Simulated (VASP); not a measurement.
AcC2, 3 atoms in the cell. It takes space group I4/mmm (No. 139, tetragonal). The conventional cell has a = 4.150 Å, b = 4.150 Å, c = 6.806 Å, α = 90.00°, β = 90.00°, γ = 90.00°. Ac (site symmetry 4/mmm) has 10 C at 2.76 to 3.00 Å within 3.6 Å. Within 1.7 Å of C (site symmetry 4mm) lie 1 C at 1.28 Å. 

* Program: VASP 6.6.1
* Task: single point
* Functional: PBE
* Potentials or basis: VASP PAW PBE potentials, release 64 (Ac, C)
* Cutoff: 520 eV
* k mesh: 6 × 6 × 6
* Occupations: gaussian, width 0.05 eV
* Spin: no spin polarisation
* Dipole correction: no
* Further INCAR settings: ALGO = Normal; EDIFF = 1e-06; NBANDS = 16

Potentials or basis: VASP PAW PBE potentials, release 64 (Ac, C).

Run with:

```bash
$ cat potpaw_PBE.64/Ac/POTCAR potpaw_PBE.64/C/POTCAR > POTCAR
$ mpirun -np 1 vasp_std > vasp.out
```

Hardware: 1 thread of AMD EPYC 7R43 64-Core Processor (Zen 3), with other jobs on the host.

Task: How long does it take, and how much memory?

Result: Wall time 67 s on 1 thread of AMD EPYC 7R43 64-Core Processor (Zen 3), with other jobs on the host, peak memory 0.19 GiB. Counts: scf iterations 14, k points 30.
